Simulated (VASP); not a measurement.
# BP (F-43m) in VASP: a series of runs, part 2 of 2

VASP 6.6.1. The steps go on from the part before.

## (3) G0W0 quasiparticle levels, LDA

Contents of POSCAR:

```
BP
1.0
    0.0000000000      2.2683154573      2.2683154573
    2.2683154573      0.0000000000      2.2683154573
    2.2683154573      2.2683154573      0.0000000000
B P
1 1
Direct
    0.0000000000      0.0000000000      0.0000000000
    0.2500000000      0.2500000000      0.2500000000
```

Contents of INCAR.step1:

```
SYSTEM = BP
  PREC = Accurate
  ENCUT = 500
  EDIFF = 1E-8
  ISMEAR = 0
  SIGMA = 0.01
  LREAL = .False.
  LASPH = .True.
  NELM = 80
  ALGO = Normal
  LWAVE = .True.
  LCHARG = .False.
```

Contents of INCAR.step2:

```
SYSTEM = BP
  PREC = Accurate
  ENCUT = 500
  EDIFF = 1E-8
  ISMEAR = 0
  SIGMA = 0.01
  LREAL = .False.
  LASPH = .True.
  NELM = 1
  ALGO = Exact
  LWAVE = .True.
  LCHARG = .False.
  NBANDS = 34
  LOPTICS = .True.
  ISTART = 1
```

Contents of INCAR.step3:

```
SYSTEM = BP
  PREC = Accurate
  ENCUT = 500
  EDIFF = 1E-8
  ISMEAR = 0
  SIGMA = 0.01
  LREAL = .False.
  LASPH = .True.
  ALGO = EVGW0
  LWAVE = .False.
  LCHARG = .False.
  NELMGW = 1
  NBANDS = 34
  ENCUTGW = 60
  NOMEGA = 48
  PRECFOCK = Fast
  ISTART = 1
  NBANDSGW = 12
```

Contents of KPOINTS:

```
regular mesh
0
Gamma
  4 4 4
  0 0 0
```

Potentials or basis: VASP PAW LDA potentials, release 64 (B_GW, P_GW).

On the command line:

```sh
$ cat potpaw_LDA.64/B_GW/POTCAR potpaw_LDA.64/P_GW/POTCAR > POTCAR
$ cp INCAR.step1 INCAR
$ mpirun -np 1 vasp_std > vasp.out
$ cp INCAR.step2 INCAR
$ mpirun -np 1 vasp_std > vasp.out
$ cp INCAR.step3 INCAR
$ mpirun -np 1 vasp_std > vasp.out
```

OUTCAR:

```text
SYSTEM = BP
   PREC = Accurate
   ENCUT = 500
   EDIFF = 1E-8
   ISMEAR = 0
   LREAL = .False.
   LASPH = .True.
   NELMGW = 1
   ENCUTGW = 60
   PRECFOCK = Fast
   ISTART = 1

 ion  position               nearest neighbor table
   1  0.000  0.000  0.000-   2 1.96   2 1.96   2 1.96   2 1.96
[... 183 lines left out ...]
      1      -8.3152      -8.6695     -12.6349     -12.1500     -20.4225       0.7304       2.0000       1.4764
      2       7.1010       7.3156     -13.2127     -13.4835     -15.2020       0.7924       2.0000       0.0639
      3       7.1010       7.3156     -13.2127     -13.4835     -15.2020       0.7924       2.0000       0.0639
      4       7.1010       7.3156     -13.2127     -13.4835     -15.2020       0.7924       2.0000       0.0639
      5      10.4605      11.4073     -11.0988     -12.3019      -6.9614       0.7869       0.0000      -0.0932
      6      10.4605      11.4073     -11.0988     -12.3019      -6.9614       0.7869       0.0000      -0.0932
      7      10.4605      11.4073     -11.0988     -12.3019      -6.9614       0.7869       0.0000      -0.0932
      8      14.4828      15.4814     -11.5688     -12.8717      -6.0452       0.7664       0.0000      -0.1981
      9      18.3459      18.8328      -9.3032      -9.9236      -3.3557       0.7848       0.0000      -0.3874
     10      19.1241      20.2156     -10.5128     -11.9227      -4.9202       0.7742       0.0000      -0.2960
     11      19.1241      20.2156     -10.5128     -11.9227      -4.9202       0.7742       0.0000      -0.2960
     12      22.6026      23.3013      -9.3832     -10.2758      -2.7967       0.7827       0.0000      -0.7441
[... 100 lines left out ...]
      1      -3.1891      -3.2872     -13.1290     -12.9934     -19.0912       0.7234       2.0000       0.6300
      2      -0.8446      -1.1645     -13.1645     -12.7258     -18.3131       0.7294       2.0000       0.3978
      3       1.3838       1.1869     -12.1771     -11.9178     -15.5309       0.7592       2.0000       0.1733
      4       1.5863       1.4163     -12.2143     -11.9903     -15.5386       0.7589       2.0000       0.1692
      5      12.3145      13.2086     -10.5322     -11.6715      -5.8737       0.7848       0.0000      -0.1225
      6      13.7291      14.5486     -10.3964     -11.4364      -5.6029       0.7880       0.0000      -0.1470
      7      14.2575      15.3951     -11.0191     -12.4946      -5.6878       0.7710       0.0000      -0.1868
      8      14.5289      15.5133     -11.0483     -12.3320      -5.5596       0.7668       0.0000      -0.2093
      9      19.7271      21.0497     -11.1403     -12.8893      -4.5632       0.7562       0.0000      -0.4864
     10      23.0712      24.3725     -10.7542     -12.4774      -3.9101       0.7551       0.0000      -0.6999
     11      23.2901      24.6205     -11.4076     -13.1710      -4.5755       0.7544       0.0000      -0.7322
     12      27.6236      28.6606     -10.6495     -12.0293      -3.6795       0.7515       0.0000      -1.0492
```

OUTCAR.step2:

```text
SYSTEM = BP
   PREC = Accurate
   ENCUT = 500
   EDIFF = 1E-8
[... 688 lines left out ...]
  --------------------------------------------------------------------------------------------------------------
     0.00000    14.23243    14.23243    14.23243     0.00000     0.00000     0.00000
     0.86929    14.62608    14.62608    14.62608     0.00000     0.00000     0.00000
     1.73858    16.03494    16.03494    16.03494     0.00000     0.00000     0.00000
     2.60787    19.73953    19.73953    19.73953     0.00000     0.00000     0.00000
     3.47716     7.89399     7.89399     7.89399     0.00000     0.00000     0.00000
     4.34645    39.45399    39.45399    39.45399     0.00000     0.00000     0.00000
[... 92 lines left out ...]
    85.19038     0.92657     0.92657     0.92657     0.00000    -0.00000    -0.00000
    86.05967     0.92813     0.92813     0.92813     0.00000    -0.00000    -0.00000
```

Wall time 29 s (1 thread of Intel Xeon Platinum 8375C at 2.90GHz (Ice Lake), shared host); peak memory 0.19 GiB.

What came out:

```
Band gap on the k mesh, mean-field level : 1.27 eV, indirect (least direct gap 3.36 eV)
Quasiparticle gap                        : 1.65 eV
Least direct quasiparticle gap           : 4.09 eV
```

Caveat: the k points lie up to 0.60 Å⁻¹ apart; bands, screening cutoff and mesh are small and nothing is extrapolated, so the quasiparticle values aren't converged. A k mesh can miss the band edges.
